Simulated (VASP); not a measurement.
Runs of VASP 6.6.1 on TiO. The structure is that of space group P-6m2 (No. 187), or close to it. The cells are those of the table. 

| task | cell | k mesh | cutoff (eV) | gap on the mesh (eV) | pressure (GPa) | moment (μB) |
| --- | --- | --- | --- | --- | --- | --- |
| single point | a = 3.015, b = 3.015, c = 2.891 Å, angles 90.0, 90.0, 120.0°, 2 atoms | 18 × 18 × 14 | 520 | none | -20.8 | 0.00 |
| single point | a = 3.016, b = 3.016, c = 2.890 Å, angles 90.0, 90.0, 120.0°, 2 atoms | 6 × 6 × 6 | 520 | none | -20.8 | 0.00 |
| single point | a = 3.031, b = 3.031, c = 3.238 Å, angles 90.0, 90.0, 120.0°, 2 atoms | 6 × 6 × 6 | 520 | (a) | -34.3 | 0.00 |
| relaxation of cell and atoms | relaxed from a = 3.031, b = 3.031, c = 3.238 Å, angles 90.0, 90.0, 120.0°, 2 atoms | 6 × 6 × 6 | 600 | none | 0.0 | 0.00 |

Alike in all rows: level r2SCAN+U; potentials or basis VASP PAW PBE potentials, release 64 (Ti_sv, O); spin collinear; Ti d U = 4.0 eV; smearing gaussian 0.1 eV.

**Question.** Estimate the missing entries.

**Answer.** (a) 0.35.

Caveats: some runs use coarse meshes; the PAW data sets were made with another functional, which shifts forces and pressure a little; the stress differs along the axes, from -24 to -14 GPa (at least some runs); the stress differs along the axes, from -48 to -27 GPa (at least some runs).

A k mesh can miss the band edges.

A gap of «none» marks levels without a gap at the run's occupations.

Wall times with 2 atoms in the input: r2SCAN+U single point (3 runs), 58 s to 12 min each; r2SCAN+U cell relaxation, 6.5 min. They ran on one MPI rank of Intel Xeon Platinum 8488C (Sapphire Rapids). Launch command: `mpirun -np 1 vasp_std > vasp.out`. The times give a sense of scale, and aren't a controlled comparison. The hosts were shared with other jobs, which can slow a run.
